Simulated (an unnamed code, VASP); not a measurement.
Te: VASP beside the unnamed code

```
Te
1.0
     2.25030    1.29921    1.82469
    -2.25030    1.29921    1.82469
     0.00000   -2.59842    1.82469
Te
1
Cartesian
  0.0000 0.0000 2.7370
```

Alike in both runs: task single point; functional PBEsol; k mesh 15 × 15 × 15; occupations gaussian, width 0.15 eV; no spin polarisation.

```csv
,VASP,unnamed code
version,VASP 6.6.1,unnamed code
potentials or method,"VASP PAW PBE potentials, release 64 (Te)","scalar-relativistic, plane waves, PAW"
plane-wave cutoff (eV),520,420
valence electrons in the cell,6,16
```

|  | VASP | unnamed code | unnamed code less VASP |
| --- | --- | --- | --- |
| gap on the k mesh at the Fermi level (eV) | none | none | - |
| pressure (GPa) | -1.4 | -1.4 | -0.03 |

VASP's potentials were made for PBE, not for PBEsol. A gap of «none» marks a metal or a gap that the smearing closes. VASP's potentials hold 6 valence electrons a cell and the unnamed code's 16, so a difference there can come from the potentials and not from the codes.

Neither program's run includes spin-orbit coupling.

Cost of the runs:

- unnamed code: 12 s of wall time on 1 thread of an Arm Neoverse N1, started by `dft run input.yaml --threads 1 --pin off --max-ram 2048MiB --backend cpu --events-out ev --progress --plain --runs-dir out`.

Each time is that of a single run on a host shared with other jobs, which can slow it. A time includes anything else that the run computed. The unnamed code was a development build. These times show the scale of the cost.
